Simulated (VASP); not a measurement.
Wanted: the native input for a VASP 6.6.1 run.

```
Task                   : single point
Functional             : PBE
Potentials or basis    : VASP PAW PBE potentials, release 64 (Si, S)
Cutoff                 : 500 eV
k mesh                 : 12 × 12 × 12
Occupations            : gaussian, width 0.1 eV
Spin                   : no spin polarisation
Dipole correction      : no
Further INCAR settings : ALGO = Normal; EDIFF = 1e-06; NBANDS = 19
```

The structure of SiS3 lies in POSCAR:

```
SiS3
1.0
    0.0000000000      3.1406303527      3.1406303527
    3.1406303527      0.0000000000      3.1406303527
    3.1406303527      3.1406303527      0.0000000000
Si S
1 3
Direct
    0.0000000000      0.0000000000      0.0000000000
    0.5000000000      0.5000000000      0.5000000000
    0.2500000000      0.2500000000      0.2500000000
    0.7500000000      0.7500000000      0.7500000000
```

These files were run (other wordings do the same):

INCAR

```
SYSTEM = SiS3
PREC     = Accurate       ! precision mode
ENCUT    = 500            ! plane-wave cutoff, eV
EDIFF    = 1E-6           ! SCF threshold, eV
ISMEAR   = 0              ! smearing method
SIGMA    = 0.1            ! smearing width, eV
LREAL    = .FALSE.        ! projectors in reciprocal space
LASPH    = .TRUE.         ! aspherical terms in the spheres
NELM     = 120            ! most SCF steps
ALGO     = Normal         ! electronic algorithm
ISIF     = 2              ! what is computed and relaxed
LWAVE    = .FALSE.        ! write WAVECAR
LCHARG   = .FALSE.        ! write CHGCAR
GGA      = PE             ! functional
NBANDS   = 19             ! bands
GGA_COMPAT= .FALSE.
```

KPOINTS

```
Automatic mesh
0
G
  12 12 12
  0 0 0
```

Potentials or basis: VASP PAW PBE potentials, release 64 (Si, S).

Run with:

```bash
$ cat potpaw_PBE.64/Si/POTCAR potpaw_PBE.64/S/POTCAR > POTCAR
$ mpirun -np 1 vasp_std > vasp.out
```

Results of the run:

- Pressure: -0.1 GPa
- Band gap on the k mesh: zero (band 11 reaches 8.93 eV, above the bottom of band 12 at 5.93 eV)

It took 26 s on 1 thread of Intel(R) Xeon(R) 6975P-C (Granite Rapids), with other jobs on the host, peak memory 0.21 GiB.
